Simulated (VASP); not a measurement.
Here is a VASP 6.6.1 calculation.

The input INCAR:

```
SYSTEM = HfC
  PREC = Accurate
  ENCUT = 520
  EDIFF = 1E-6
  ISMEAR = 0
  SIGMA = 0.05
  LREAL = .False.
  LASPH = .True.
  NELM = 60
  ALGO = Normal
  ISIF = 2
  LWAVE = .False.
  LCHARG = .True.
  GGA = PS
  LELF = .True.
  LVHAR = .True.
  NBANDS = 14
```

KPOINTS

```
regular mesh
0
Gamma
  12 12 10
  0 0 0
```

Contents of POSCAR:

```
HfC
1.0
    3.1554584380      0.0000000000      0.0000000000
   -1.5777292190      2.7327071679      0.0000000000
    0.0000000000      0.0000000000      2.8549429319
Hf C
1 1
Direct
    0.0000000000      0.0000000000      0.0000000000
    0.6666666667      0.3333333333      0.5000000000
```

Potentials or basis: VASP PAW PBE potentials, release 64 (Hf_pv, C).

Launch:

```bash
$ cat potpaw_PBE.64/Hf_pv/POTCAR potpaw_PBE.64/C/POTCAR > POTCAR
$ mpirun -np 1 vasp_std > vasp.out
```

Question: Estimate the band gap on the k mesh.

Answer: Zero (bands 7 and 8 overlap by 0.25 eV).

Question: Estimate the pressure.

Answer: 8.8 GPa.

Stress tensor (GPa, compression positive):
```
9.04 0.00 0.00
0.00 9.04 0.00
0.00 0.00 8.18
```

Caveat: the cell stands under pressure; the PAW data sets were made with another functional, which shifts forces and pressure a little; spin-orbit coupling is left out, which moves the levels of the heavy elements.

The PBEsol single point behind this (2 atoms in its input) took 20 s of wall time on one MPI rank of Intel Xeon Platinum 8259CL (Skylake/Cascade Lake). The host was shared with other jobs.
